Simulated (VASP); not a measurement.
# TiO2 (P2_1/c) in VASP: settings compared

TiO2 is run at these levels: PBE, LDA+U, PBEsol+U; tasks: relaxation of cell and atoms, single point.

Program: VASP 6.6.1. These are calculated values, not measurements. Logs are shortened: lines on timing, memory, paths and dates and some standing lists are left out, and cuts for length are marked.

## 1. The cell of the first run

It takes space group P2_1/c (No. 14, monoclinic). Conventional cell: a = 4.813 Å, b = 4.872 Å, c = 5.041 Å, α = 90.00°, β = 99.86°, γ = 90.00°. Ti (site symmetry 1) has 7 O at 1.88 to 2.20 Å within 2.5 Å. O (site symmetry 1) has 3 Ti at 1.88 to 2.03 Å and 2 O at 2.41 to 2.43 Å within 2.5 Å. Within 2.8 Å of O (site symmetry 1) lie 4 Ti at 2.00 to 2.20 Å and 8 O at 2.41 to 2.80 Å.

## 2. Relaxation of cell and atoms, PBE

INCAR reads:

```
SYSTEM = TiO2
ALGO = Normal
EDIFF = 1E-6
EDIFFG = -0.01
ENCUT = 600
GGA = PE
IBRION = 2
ISIF = 3
ISMEAR = -1
KPAR = 4
LASPH = .TRUE.
LCHARG = .FALSE.
LREAL = .FALSE.
LWAVE = .FALSE.
NELM = 80
NSW = 60
PREC = Accurate
SIGMA = 0.05
```

KPOINTS reads:

```
k-points
0
G
  6 6 6
  0 0 0
```

POSCAR reads:

```
TiO2
1.0
    4.8126997814      0.0000000000      0.0000000000
    0.0000000000      4.8718844600      0.0000000000
   -0.8628854487      0.0000000000      4.9665942755
Ti O
4 8
Direct
    0.2774352600      0.0528083600      0.2131482700
    0.7225647400      0.5528083600      0.2868517300
    0.7225647400      0.9471916400      0.7868517300
    0.2774352600      0.4471916400      0.7131482700
    0.0638382200      0.1769655200      0.8515567400
    0.9361617800      0.6769655200      0.6484432600
    0.9361617800      0.8230344800      0.1484432600
    0.0638382200      0.3230344800      0.3515567400
    0.4453609900      0.7576317400      0.4667718600
    0.5546390100      0.2576317400      0.0332281400
    0.5546390100      0.2423682600      0.5332281400
    0.4453609900      0.7423682600      0.9667718600
```

Potentials or basis: VASP PAW PBE potentials, release 64 (Ti_sv, O).

Started as:

```bash
> cat potpaw_PBE.64/Ti_sv/POTCAR potpaw_PBE.64/O/POTCAR > POTCAR
> mpirun -np 4 vasp_std > vasp.out
```

OUTCAR:

```text
SYSTEM = TiO2
   EDIFF = 1E-6
   EDIFFG = -0.01
   ENCUT = 600
   GGA = PE
   IBRION = 2
   ISIF = 3
   ISMEAR = -1
   LASPH = .TRUE.
   LREAL = .FALSE.
   NELM = 80
   NSW = 60
   PREC = Accurate

 ion  position               nearest neighbor table
   1  0.277  0.053  0.213-   8 1.88   7 1.97   9 2.00  10 2.00   5 2.03  11 2.12  12 2.20
   2  0.723  0.553  0.287-   7 1.88   8 1.97  10 2.00   9 2.00   6 2.03  12 2.12  11 2.20
   3  0.723  0.947  0.787-   6 1.88   5 1.97  11 2.00  12 2.00   7 2.03   9 2.12  10 2.20
   4  0.277  0.447  0.713-   5 1.88   6 1.97  12 2.00  11 2.00   8 2.03  10 2.12   9 2.20
   5  0.064  0.177  0.852-   4 1.88   3 1.97   1 2.03
   6  0.936  0.677  0.648-   3 1.88   4 1.97   2 2.03
   7  0.936  0.823  0.148-   2 1.88   1 1.97   3 2.03
   8  0.064  0.323  0.352-   1 1.88   2 1.97   4 2.03
   9  0.445  0.758  0.467-   1 2.00   2 2.00   3 2.12   4 2.20
  10  0.555  0.258  0.033-   2 2.00   1 2.00   4 2.12   3 2.20
  11  0.555  0.242  0.533-   3 2.00   4 2.00   1 2.12   2 2.20
  12  0.445  0.742  0.967-   4 2.00   3 2.00   2 2.12   1 2.20

  LATTYP: Found a simple monoclinic cell.
 ALAT       =     4.8126997814
 B/A-ratio  =     1.0122976045
 C/A-ratio  =     1.0474359860
 COS(beta)  =    -0.1711736391

  Lattice vectors:

 A1 = (   4.8126997814,   0.0000000000,   0.0000000000)
 A2 = (   0.0000000000,   4.8718844600,   0.0000000000)
 A3 = (  -0.8628854487,   0.0000000000,   4.9665942755)

Analysis of symmetry for initial positions (statically):
=====================================================================
 Subroutine PRICEL returns:
 Original cell was already a primitive cell.

 Routine SETGRP: Setting up the symmetry group for a
 simple monoclinic supercell.

 Subroutine GETGRP returns: Found  4 space group operations
 (whereof  2 operations were pure point group operations)
 out of a pool of  4 trial point group operations.

The static configuration has the point symmetry S_2 .
 The point group associated with its full space group is C_2h.

Analysis of symmetry for dynamics (positions and initial velocities):
=====================================================================
 Subroutine PRICEL returns:
 Original cell was already a primitive cell.

 Routine SETGRP: Setting up the symmetry group for a
 simple monoclinic supercell.

 Subroutine GETGRP returns: Found  4 space group operations
 (whereof  2 operations were pure point group operations)
 out of a pool of  4 trial point group operations.

The dynamic configuration has the point symmetry S_2 .
[... 143 lines left out ...]
  Thomas-Fermi vector in A             =   2.641876
   LORBIT       =      0    0 simple, 1 ext, 2 COOP (PROOUT), +10 PAW based schemes
   GGA     = PE    functional components
   LHFCALC =     F    Hartree Fock is set to
   AEXX    =    0.0000 exact exchange contribution
   IVDW    =     0    specifies the selected vdW correction
   LEPSILON=     F    determine dielectric tensor
   LRPA    =     F    only Hartree local field effects (RPA)
 conjugate gradient relaxation of ions
 non-spin polarized calculation
  energy-cutoff  :      600.00
  volume of cell :      116.45
 maximum number of plane-waves:      3926
 NGX is ok and might be reduce to    40

--------------------------------------- Ionic step        1  -------------------------------------------

 number of electron      95.9999997 magnetization

 Free energy of the ion-electron system (eV)
  ---------------------------------------------------
  ext. energy  EPLUGINS =         0.00000000
  ---------------------------------------------------
  free energy    TOTEN  =      -106.94481690 eV

  energy without entropy =     -106.94481690  energy(sigma->0) =     -106.94481690

------------------------ aborting loop because EDIFF is reached ----------------------------------------

  FORCE on cell =-STRESS in cart. coord.  units (eV):
  Direction    XX          YY          ZZ          XY          YZ          ZX
  --------------------------------------------------------------------------------------
  -------------------------------------------------------------------------------------
  Total        3.3159008      3.3798279      3.4528437      0.0000000      0.0000000      0.0247148
  in kB       45.6213025     46.5008333     47.5054090      0.0000000      0.0000000      0.3400341
  external PRESSURE =      46.5425149 kB  Pullay stress =       0.0000000 kB
[... 119 lines left out ...]
  FREE ENERGIE OF THE ION-ELECTRON SYSTEM (eV)
  ---------------------------------------------------
  free  energy   TOTEN  =      -106.9767208158 eV

  energy  without entropy=     -106.9767208157  energy(sigma->0) =     -106.97672082

[... ionic steps 4 to 24 ...]

--------------------------------------- Ionic step       25  -------------------------------------------

 number of electron      96.0000018 magnetization

------------------------ aborting loop because EDIFF is reached ----------------------------------------
[... 87 lines left out ...]
--------------------------------------- Ionic step       27  -------------------------------------------

 number of electron      96.0000020 magnetization

 Free energy of the ion-electron system (eV)
  ---------------------------------------------------
  ext. energy  EPLUGINS =         0.00000000
  ---------------------------------------------------
  free energy    TOTEN  =      -106.98592727 eV

  energy without entropy =     -106.98592727  energy(sigma->0) =     -106.98592727

 E-fermi :   6.4617     XC(G=0): -11.7161

 val. band max:        5.3802315960   @ k =   0.0000   0.0000   0.0000
 cond. band min:       7.6757902299   @ k =   0.5000   0.0000  -0.0000
 fundamental gap:      2.2955586339
 Fermi energy:         6.4616664037

 k-point     1 :       0.0000    0.0000    0.0000
  band No.  band energies     occupation
      1     -51.3469      2.00000
      2     -51.3155      2.00000
      3     -51.3127      2.00000
      4     -51.3121      2.00000
      5     -27.7461      2.00000
      6     -27.7338      2.00000
[... 1429 lines left out ...]
     56       9.0198      0.00000
     57       9.2579      0.00000

 [... further k-points ...]

------------------------ aborting loop because EDIFF is reached ----------------------------------------

  FORCE on cell =-STRESS in cart. coord.  units (eV):
  Direction    XX          YY          ZZ          XY          YZ          ZX
  --------------------------------------------------------------------------------------
  -------------------------------------------------------------------------------------
  Total        0.0266617     -0.0151726     -0.0557633      0.0000000      0.0000000     -0.0022194
  in kB        0.3577536     -0.2035898     -0.7482462      0.0000000      0.0000000     -0.0297800
  external PRESSURE =      -0.1980275 kB  Pullay stress =       0.0000000 kB
[... 27 lines left out ...]
  FREE ENERGIE OF THE ION-ELECTRON SYSTEM (eV)
  ---------------------------------------------------
  free  energy   TOTEN  =      -106.9859272654 eV

  energy  without entropy=     -106.9859272653  energy(sigma->0) =     -106.98592727

 reached required accuracy - stopping structural energy minimisation
```

OSZICAR:

```text
N       E                     dE             d eps       ncg     rms          rms(c)
DAV:   1     0.163788878707E+04    0.16379E+04   -0.52463E+04  9128   0.225E+03
DAV:   2     0.219335258829E+03   -0.14186E+04   -0.13624E+04  9156   0.677E+02
DAV:   3    -0.116110317939E+03   -0.33545E+03   -0.32411E+03 11923   0.266E+02
[... 232 lines left out ...]
DAV:   1    -0.106985714846E+03    0.16271E-03   -0.26064E-02  9823   0.141E+00    0.507E-02
DAV:   2    -0.106985930801E+03   -0.21595E-03   -0.27202E-03  9803   0.295E-01    0.318E-02
DAV:   3    -0.106985931959E+03   -0.11589E-05   -0.18362E-04 12902   0.838E-02    0.182E-02
DAV:   4    -0.106985928204E+03    0.37554E-05   -0.25253E-05 13428   0.350E-02    0.988E-03
DAV:   5    -0.106985927265E+03    0.93868E-06   -0.82788E-06 11836   0.154E-02
  27 F= -.10698593E+03 E0= -.10698593E+03  d E =-.503127E-04
```

It took 25 min on 4 MPI ranks of Intel Xeon 6975P-C (Granite Rapids), shared host; peak memory 0.57 GiB.

What came out:

| Quantity | Value |
| --- | --- |
| Free energy | -106.9859 eV |
| Relaxed volume | 9.95 Å³/atom |
| Relaxed cell | a = 4.850 Å, b = 4.907 Å, c = 5.095 Å, α = 90.00°, β = 100.10°, γ = 90.00° |
| Space group after relaxing (to 0.1 Å) | P2_1/c (No. 14) |
| Energy gained by relaxing | 3.4 meV/atom |
| Ionic steps | 27 |
| Pressure after relaxing | 0.0 GPa |
| Largest force after relaxing | 0.007 eV/Å |
| Band gap on the k mesh | 2.30 eV (least direct gap 2.37 eV) |

Forces in eV/Å, atoms in the order of the input:
```
Ti   0.005  0.004  0.002
Ti  -0.005  0.004 -0.002
Ti  -0.005 -0.004 -0.002
Ti   0.005 -0.004  0.002
O   -0.003  0.003 -0.002
O    0.003  0.003  0.002
O    0.003 -0.003  0.002
O   -0.003 -0.003 -0.002
O    0.005 -0.003  0.002
O   -0.005 -0.003 -0.002
O   -0.005  0.003 -0.002
O    0.005  0.003  0.002
```

Step by step:
```csv
step,energy change (eV),largest force (eV/Å),pressure (GPa),volume (Å³)
1,0.0000,0.0995,4.65,116.45
2,0.0118,0.2583,-5.13,121.27
3,-0.0319,0.1370,-0.07,118.64
4,-0.0319,0.1350,0.03,118.59
5,-0.0346,0.0810,0.07,118.73
6,-0.0347,0.0912,0.06,118.75
7,-0.0369,0.0565,-0.06,118.89
8,-0.0375,0.0538,-0.15,119.03
9,-0.0389,0.0358,0.12,118.94
10,-0.0392,0.0301,0.36,118.89
11,-0.0396,0.0377,-0.25,119.29
12,-0.0397,0.0262,-0.11,119.17
13,-0.0401,0.0163,-0.04,119.21
14,-0.0402,0.0171,-0.02,119.23
15,-0.0403,0.0189,0.02,119.23
16,-0.0403,0.0220,0.03,119.23
17,-0.0405,0.0181,0.03,119.26
18,-0.0405,0.0201,0.03,119.27
19,-0.0406,0.0185,-0.04,119.33
20,-0.0407,0.0182,-0.15,119.41
21,-0.0409,0.0144,-0.07,119.37
22,-0.0409,0.0124,0.02,119.33
23,-0.0409,0.0158,0.24,119.25
24,-0.0410,0.0120,0.13,119.30
25,-0.0410,0.0124,0.05,119.35
26,-0.0411,0.0140,0.01,119.38
27,-0.0411,0.0073,-0.02,119.40
```

Final structure:
```yaml
crystal:
  lattice:
    - [4.85034, 0.00000, -0.01171]
    - [0.00000, 4.90741, 0.00000]
    - [-0.88172, 0.00000, 5.01850]
  atoms:
    - { symbol: Ti, position: [0.27638, 0.05642, 0.21604] }
    - { symbol: Ti, position: [0.72362, 0.55642, 0.28396] }
    - { symbol: Ti, position: [0.72362, 0.94358, 0.78396] }
    - { symbol: Ti, position: [0.27638, 0.44358, 0.71604] }
    - { symbol: O, position: [0.06231, 0.17893, 0.85400] }
    - { symbol: O, position: [0.93769, 0.67893, 0.64600] }
    - { symbol: O, position: [0.93769, 0.82107, 0.14600] }
    - { symbol: O, position: [0.06231, 0.32107, 0.35400] }
    - { symbol: O, position: [0.44809, 0.75840, 0.45988] }
    - { symbol: O, position: [0.55191, 0.25840, 0.04012] }
    - { symbol: O, position: [0.55191, 0.24160, 0.54012] }
    - { symbol: O, position: [0.44809, 0.74160, 0.95988] }
```

[end of part 1 of 2]
